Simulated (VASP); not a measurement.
# TiAl3 (Pm) in VASP: a series of runs

TiAl3 is run at these levels: PBEsol; tasks: single point.

Everything below comes from runs of VASP 6.6.1. Logs are shortened: lines on timing, memory, paths and dates and some standing lists are left out, and cuts for length are marked.

## Step 1: The cell of the first run

Symmetry: Pm, No. 6, monoclinic system. Conventional cell: a = 3.948 Å, b = 3.948 Å, c = 11.871 Å, α = 90.00°, β = 93.81°, γ = 90.00°. Ti (site symmetry m) has 11 Al at 2.30 to 2.90 Å within 3.0 Å. Within 3.7 Å of Ti (site symmetry m) lie 12 Al at 2.79 Å. Within 3.7 Å of Ti (site symmetry m) lie 12 Al at 2.79 Å. Al (site symmetry m) has 3 Ti at 2.30 to 2.79 Å and 8 Al at 2.79 to 2.90 Å within 3.0 Å. Al (site symmetry m) has 8 Al at 2.79 Å and 4 Ti at 2.79 Å within 3.7 Å. Within 3.7 Å of Al (site symmetry m) lie 4 Ti at 2.79 Å and 8 Al at 2.79 Å. Within 3.0 Å of Al (site symmetry m) lie 7 Al at 2.30 to 2.79 Å and 4 Ti at 2.79 to 2.90 Å. Al (site symmetry m) has 8 Al at 2.79 Å and 4 Ti at 2.79 Å within 3.7 Å.

## Step 2: Single point, PBEsol (the part above a cut slid along it)

INCAR

```
PREC = Accurate
ENCUT = 500
EDIFF = 1E-6
ISMEAR = 0
SIGMA = 0.15
LREAL = False
LASPH = True
NELM = 120
ALGO = Normal
ISIF = 2
LWAVE = False
LCHARG = False
GGA = PS
NBANDS = 44
GGA_COMPAT = False
```

KPOINTS

```
Automatic mesh
0
Gamma
  12 12 4
```

POSCAR

```
TiAl3
1.0
    0.0000000000     -3.9483448101      0.0000000000
    0.0000000000      0.0000000000     -3.9483448101
   11.8450344303     -0.7896689620      0.0000000000
Ti Al
3 9
Direct
   -0.0166666667      1.0000000000      0.0833333333
   -0.0833333333      1.0000000000      0.4166666667
   -0.1500000000      1.0000000000      0.7500000000
    0.3166666667      0.0000000000      0.9166666667
    0.4500000000      0.0000000000      0.2500000000
    0.3833333333      0.0000000000      0.5833333333
   -0.1833333333      0.5000000000      0.9166666667
   -0.0500000000      0.5000000000      0.2500000000
   -0.1166666667      0.5000000000      0.5833333333
    0.3500000000      0.5000000000      0.7500000000
    0.4833333333      0.5000000000      0.0833333333
    0.4166666667      0.5000000000      0.4166666667
```

Potentials or basis: VASP PAW PBE potentials, release 64 (Ti_sv, Al).

Run with:

```console
cat potpaw_PBE.64/Ti_sv/POTCAR potpaw_PBE.64/Al/POTCAR > POTCAR
mpirun -np 1 vasp_std > vasp.out
```

OUTCAR:

```text
PREC = Accurate
   ENCUT = 500
   EDIFF = 1E-6
   ISMEAR = 0
   LREAL = False
   LASPH = True
   NELM = 120
   ISIF = 2
   GGA = PS

 ion  position               nearest neighbor table
   1  0.983  0.000  0.083-   4 2.30  11 2.79  11 2.79  11 2.79  11 2.79   5 2.79   8 2.79   8 2.79
                             5 2.79   7 2.90   7 2.90
   2  0.917  0.000  0.417-   6 2.79   9 2.79   9 2.79   6 2.79  12 2.79  12 2.79  12 2.79  12 2.79
                             5 2.79   8 2.79   8 2.79   5 2.79
   3  0.850  0.000  0.750-  10 2.79  10 2.79  10 2.79  10 2.79   6 2.79   4 2.79   9 2.79   7 2.79
                             7 2.79   9 2.79   6 2.79   4 2.79
   4  0.317  0.000  0.917-   1 2.30   7 2.79   7 2.79   7 2.79   7 2.79   3 2.79  10 2.79  10 2.79
                             3 2.79  11 2.90  11 2.90
   5  0.450  0.000  0.250-   8 2.79   8 2.79   8 2.79   8 2.79   1 2.79   2 2.79  12 2.79  12 2.79
                            11 2.79  11 2.79   2 2.79   1 2.79
   6  0.383  0.000  0.583-   2 2.79  12 2.79  12 2.79   2 2.79   9 2.79   9 2.79   9 2.79   9 2.79
                             3 2.79  10 2.79  10 2.79   3 2.79
   7  0.817  0.500  0.917-  11 2.30   4 2.79   4 2.79   4 2.79   4 2.79  10 2.79   3 2.79   3 2.79
                            10 2.79   1 2.90   1 2.90
   8  0.950  0.500  0.250-   5 2.79   5 2.79   5 2.79   5 2.79  12 2.79  11 2.79   2 2.79   1 2.79
                             1 2.79   2 2.79  11 2.79  12 2.79
   9  0.883  0.500  0.583-  12 2.79   2 2.79   2 2.79  12 2.79   6 2.79   6 2.79   6 2.79   6 2.79
                            10 2.79   3 2.79   3 2.79  10 2.79
  10  0.350  0.500  0.750-   3 2.79   3 2.79   3 2.79   3 2.79   7 2.79   9 2.79   6 2.79   6 2.79
                             4 2.79   4 2.79   7 2.79   9 2.79
  11  0.483  0.500  0.083-   7 2.30   1 2.79   1 2.79   1 2.79   1 2.79   8 2.79   5 2.79   5 2.79
                             8 2.79   4 2.90   4 2.90
  12  0.417  0.500  0.417-   9 2.79   6 2.79   6 2.79   9 2.79   2 2.79   2 2.79   2 2.79   2 2.79
                             8 2.79   5 2.79   5 2.79   8 2.79

  LATTYP: Found a simple monoclinic cell.
 ALAT       =     3.9483448101
 B/A-ratio  =     1.0000000000
 C/A-ratio  =     3.0066592757
 COS(beta)  =    -0.0665190105

  Lattice vectors:

 A1 = (   0.0000000000,  -3.9483448101,   0.0000000000)
 A2 = (   0.0000000000,   0.0000000000,   3.9483448101)
 A3 = ( -11.8450344303,   0.7896689620,   0.0000000000)

Analysis of symmetry for initial positions (statically):
=====================================================================
 Subroutine PRICEL returns:
 Original cell was already a primitive cell.

 Routine SETGRP: Setting up the symmetry group for a
 simple monoclinic supercell.

 Subroutine GETGRP returns: Found  2 space group operations
[... 154 lines left out ...]
   IALGO  =     38    algorithm
   IMIX   =      4    mixing-type and parameters
     AMIX     =   0.40;   BMIX     =  1.00
     AMIX_MAG =   1.60;   BMIX_MAG =  1.00
  volume/ion in A,a.u.               =      15.39       103.84
  Fermi-wavevector in a.u.,A,eV,Ry     =   1.143930  2.161715 17.804261  1.308576
  Thomas-Fermi vector in A             =   2.280624
   LORBIT       =      0    0 simple, 1 ext, 2 COOP (PROOUT), +10 PAW based schemes
   GGA     = PS    functional components
   LHFCALC =     F    Hartree Fock is set to
   AEXX    =    0.0000 exact exchange contribution
   IVDW    =     0    specifies the selected vdW correction
   LEPSILON=     F    determine dielectric tensor
   LRPA    =     F    only Hartree local field effects (RPA)
 non-spin polarized calculation
 Gauss-broadening in eV      SIGMA  =   0.15
  energy-cutoff  :      500.00
  volume of cell :      184.66
 maximum number of plane-waves:      4730
 NGX is ok and might be reduce to    30

 number of electron      62.9999984 magnetization

 Free energy of the ion-electron system (eV)
  ---------------------------------------------------
  ext. energy  EPLUGINS =         0.00000000
  ---------------------------------------------------
  free energy    TOTEN  =       -65.00622449 eV

  energy without entropy =      -64.93178891  energy(sigma->0) =      -64.96900670

 E-fermi :   9.0404     XC(G=0): -10.9278

 val. band max:        9.0400261174   @ k =   0.0000   0.0833   0.5000
 cond. band min:       9.0412975450   @ k =   0.0833   0.0000   0.2500
 fundamental gap:      0.0012714276
 Fermi energy:         9.0404005614

 k-point     1 :       0.0000    0.0000    0.0000
  band No.  band energies     occupation
      1     -47.6663      2.00000
      2     -47.6539      2.00000
      3     -47.5348      2.00000
      4     -24.0924      2.00000
      5     -24.0798      2.00000
      6     -24.0764      2.00000
[... 1093 lines left out ...]
     42      11.5904      0.00000
     43      11.8333      0.00000

 [... further k-points ...]

 [bands above 43 left out]

------------------------ aborting loop because EDIFF is reached ----------------------------------------

  FORCE on cell =-STRESS in cart. coord.  units (eV):
  Direction    XX          YY          ZZ          XY          YZ          ZX
  --------------------------------------------------------------------------------------
  -------------------------------------------------------------------------------------
  Total        8.6349802      3.3191631     -1.0784331      6.8989717      0.0000000      0.0000000
  in kB       74.9213263     28.7986880     -9.3570149     59.8588641      0.0000000      0.0000000
  external PRESSURE =      31.4543331 kB  Pullay stress =       0.0000000 kB

 VOLUME and BASIS-vectors are now :
 -----------------------------------------------------------------------------
  energy-cutoff  :      500.00
  volume of cell :      184.66
      direct lattice vectors                 reciprocal lattice vectors
     0.000000000 -3.948344810  0.000000000    -0.016884712 -0.253270686  0.000000000
     0.000000000  0.000000000 -3.948344810     0.000000000  0.000000000 -0.253270686
    11.845034430 -0.789668962  0.000000000     0.084423562  0.000000000  0.000000000

 POSITION                                       TOTAL-FORCE (eV/Angst)
 -----------------------------------------------------------------------------------
      0.98709     -3.94834      0.00000         2.328799      2.166063      0.000000
      4.93543     -3.94834      0.00000         0.058676      0.026138      0.000000
      8.88378     -3.94834      0.00000        -0.249444     -0.034209      0.000000
     10.85795     -1.97417      0.00000        -2.064237     -1.922007      0.000000
      2.96126     -1.97417      0.00000        -0.069828     -0.102649      0.000000
      6.90960     -1.97417      0.00000        -0.006380      0.008972      0.000000
     10.85795     -3.94834     -1.97417        -1.811223     -1.664947      0.000000
      2.96126     -3.94834     -1.97417        -0.020423      0.005715      0.000000
      6.90960     -3.94834     -1.97417         0.001983     -0.025593      0.000000
      8.88378     -1.97417     -1.97417         0.041306     -0.057173      0.000000
      0.98709     -1.97417     -1.97417         1.791164      1.618830      0.000000
      4.93543     -1.97417     -1.97417        -0.000394     -0.019141      0.000000
 -----------------------------------------------------------------------------------
    total drift:                                0.000018      0.000269      0.000000

  FREE ENERGIE OF THE ION-ELECTRON SYSTEM (eV)
  ---------------------------------------------------
  free  energy   TOTEN  =       -65.0062244878 eV

  energy  without entropy=      -64.9317889091  energy(sigma->0) =      -64.96900670
```

Wall time 46 min (1 thread of Oxide Virtual Turin-like, shared host); peak memory 0.97 GiB.

What came out:

- Free energy: -65.0062 eV
- Pressure: 3.1 GPa
- Largest force: 3.180 eV/Å
- Band gap on the k mesh: zero (an odd number of electrons rules out a gap without spin polarisation)

Forces in eV/Å, atoms in the order of the input:
```
Ti   2.329  2.166  0.000
Ti   0.059  0.026  0.000
Ti  -0.249 -0.034  0.000
Al  -2.064 -1.922  0.000
Al  -0.070 -0.103  0.000
Al  -0.006  0.009  0.000
Al  -1.811 -1.665  0.000
Al  -0.020  0.006  0.000
Al   0.002 -0.026  0.000
Al   0.041 -0.057  0.000
Al   1.791  1.619  0.000
Al   0.000 -0.019  0.000
```

Levels at points of the mesh, in eV from the Fermi level:
```tsv
k point	band 29	band 30	band 31	band 32	band 33	band 34	band 35	band 36
(0.00, 0.00, 0.00)	-0.61	-0.29	-0.08	0.16	0.20	0.29	0.32	0.38
(0.50, 0.00, 0.00)	-0.89	-0.08	0.35	0.52	0.55	0.72	0.82	0.83
(0.00, 0.50, 0.00)	-0.86	0.09	0.26	0.64	0.66	0.75	0.91	0.98
(0.50, 0.50, 0.00)	-2.62	-2.54	-1.25	-1.24	0.71	0.77	0.82	0.89
(0.00, 0.00, 0.50)	-1.12	-0.43	0.20	0.25	0.26	0.26	0.30	0.40
(0.50, 0.00, 0.50)	-0.44	-0.31	-0.05	0.38	0.59	0.79	0.89	0.97
(0.00, 0.50, 0.50)	-0.57	-0.32	0.41	0.48	0.61	0.79	0.82	0.99
(0.50, 0.50, 0.50)	-1.84	-1.83	-1.63	-1.32	-0.94	0.17	0.90	0.95
```

Caveat: the cell differs from its parent crystal (the part above a cut slid along it); the stress differs along the axes, from -1 to 7 GPa; the PAW data sets were made with another functional, which shifts forces and pressure a little.

## Step 3: Single point, PBEsol (the part above a cut slid along it)

INCAR

```
PREC     = Accurate       # precision mode
ENCUT    = 500            # plane-wave cutoff, eV
EDIFF    = 1E-6           # SCF threshold, eV
ISMEAR   = 0              # smearing method
SIGMA    = 0.15           # smearing width, eV
LREAL    = False          # projectors in reciprocal space
LASPH    = True           # aspherical terms in the spheres
NELM     = 120            # most SCF steps
ALGO     = Normal         # electronic algorithm
ISIF     = 2              # what is computed and relaxed
LWAVE    = False          # write WAVECAR
LCHARG   = False          # write CHGCAR
GGA      = PS             # functional
NBANDS   = 44             # bands
GGA_COMPAT= False
```

KPOINTS

```
regular mesh
0
Gamma
  12 12 4
```

POSCAR

```
TiAl3
1.0
    0.0000000000     -3.9483448101      0.0000000000
    0.0000000000      0.0000000000     -3.9483448101
   11.8450344303     -0.3948344810      0.0000000000
Ti Al
3 9
Direct
   -0.0083333333      1.0000000000      0.0833333333
   -0.0416666667      1.0000000000      0.4166666667
   -0.0750000000      1.0000000000      0.7500000000
    0.4083333333      0.0000000000      0.9166666667
    0.4750000000      0.0000000000      0.2500000000
    0.4416666667      0.0000000000      0.5833333333
   -0.0916666667      0.5000000000      0.9166666667
   -0.0250000000      0.5000000000      0.2500000000
   -0.0583333333      0.5000000000      0.5833333333
    0.4250000000      0.5000000000      0.7500000000
    0.4916666667      0.5000000000      0.0833333333
    0.4583333333      0.5000000000      0.4166666667
```

Potentials or basis: VASP PAW PBE potentials, release 64 (Ti_sv, Al).

Run with:

```console
cat potpaw_PBE.64/Ti_sv/POTCAR potpaw_PBE.64/Al/POTCAR > POTCAR
mpirun -np 1 vasp_std > vasp.out
```

Wall time 42 min (1 thread of Oxide Virtual Turin-like, shared host); peak memory 0.97 GiB.

The run converged. Its results:

```
Free energy            : -66.0632 eV
Pressure               : 0.9 GPa
Largest force          : 1.165 eV/Å
Band gap on the k mesh : zero (an odd number of electrons rules out a gap without spin polarisation)
```

Forces in eV/Å, atoms in the order of the input:
```
Ti   0.545  1.030  0.000
Ti   0.017  0.026  0.000
Ti  -0.057 -0.012  0.000
Al  -0.454 -0.881  0.000
Al  -0.023 -0.050  0.000
Al  -0.001 -0.001  0.000
Al  -0.437 -0.800  0.000
Al   0.003  0.004  0.000
Al  -0.004 -0.016  0.000
Al   0.021 -0.036  0.000
Al   0.390  0.747  0.000
Al   0.000 -0.011  0.000
```

Stress tensor (GPa, compression positive):
```
 1.81  2.83  0.00
 2.83  1.17  0.00
 0.00  0.00 -0.20
```

Levels at points of the mesh, in eV from the Fermi level:
```csv
k point,band 30,band 31,band 32,band 33,band 34,band 35
"(0.00, 0.00, 0.00)",-0.36,0.07,0.15,0.16,0.32,0.34
"(0.50, 0.00, 0.00)",0.33,0.38,0.52,0.61,0.71,0.76
"(0.00, 0.50, 0.00)",0.28,0.40,0.58,0.70,0.72,0.79
"(0.50, 0.50, 0.00)",-2.80,-1.27,-1.27,0.65,0.78,0.80
"(0.00, 0.00, 0.50)",0.02,0.20,0.22,0.23,0.23,0.24
"(0.50, 0.00, 0.50)",-0.41,0.24,0.35,0.61,0.81,0.90
"(0.00, 0.50, 0.50)",-0.41,0.36,0.38,0.62,0.84,0.86
"(0.50, 0.50, 0.50)",-1.83,-1.79,-1.34,-1.21,0.18,0.89
```

Caveat: the cell differs from its parent crystal (the part above a cut slid along it); the PAW data sets were made with another functional, which shifts forces and pressure a little.
